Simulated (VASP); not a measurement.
Set up this calculation in VASP 6.6.1, as the native input.

```
Task                   : single point
Functional             : LDA
Potentials or basis    : VASP PAW LDA potentials, release 64 (S, Mo_sv)
Cutoff                 : 400 eV
k mesh                 : 12 × 12 × 1
Occupations            : gaussian, width 0.02 eV
Spin                   : no spin polarisation
Dipole correction      : yes
Further INCAR settings : ALGO = Normal; EDIFF = 1e-06; NBANDS = 20; NELMDL = -8
```

The structure of MoS2 lies in POSCAR:

```
MoS2
1.0
    3.1200806070      0.0000000000      0.0000000000
   -1.5600403040      2.7020690670      0.0000000000
    0.0000000000      0.0000000000     26.2112095270
S Mo
2 1
Direct
    0.3333333333      0.6666666667      0.4407580799
    0.3333333333      0.6666666667      0.5592419201
    0.6666666667      0.3333333333      0.5000000000
```

One way to write it, as run:

INCAR

```
SYSTEM = MoS2
ALGO = Normal ; DIPOL = 0.5 0.5 0.500
EDIFF = 1E-6 ; ENCUT = 400
GGA = CA ; GGA_COMPAT = .FALSE.
IDIPOL = 3 ; ISIF = 2
ISMEAR = 0 ; LASPH = .TRUE.
LCHARG = .FALSE. ; LDIPOL = .TRUE.
LREAL = .FALSE. ; LWAVE = .FALSE.
NBANDS = 20 ; NELM = 120
NELMDL = -8 ; PREC = Accurate
SIGMA = 0.02
```

KPOINTS

```
k-points
0
G
  12 12 1
  0 0 0
```

Potentials or basis: VASP PAW LDA potentials, release 64 (S, Mo_sv).

The run is started by

```sh
$ cat potpaw_LDA.64/S/POTCAR potpaw_LDA.64/Mo_sv/POTCAR > POTCAR
$ mpirun -np 1 vasp_std > vasp.out
```

It gave:

```
Largest force          : 0.017 eV/Å
Band gap on the k mesh : 1.87 eV
```

Run time: 63 s on 1 thread of Intel Xeon 8481C (shared host), peak memory 0.23 GiB.
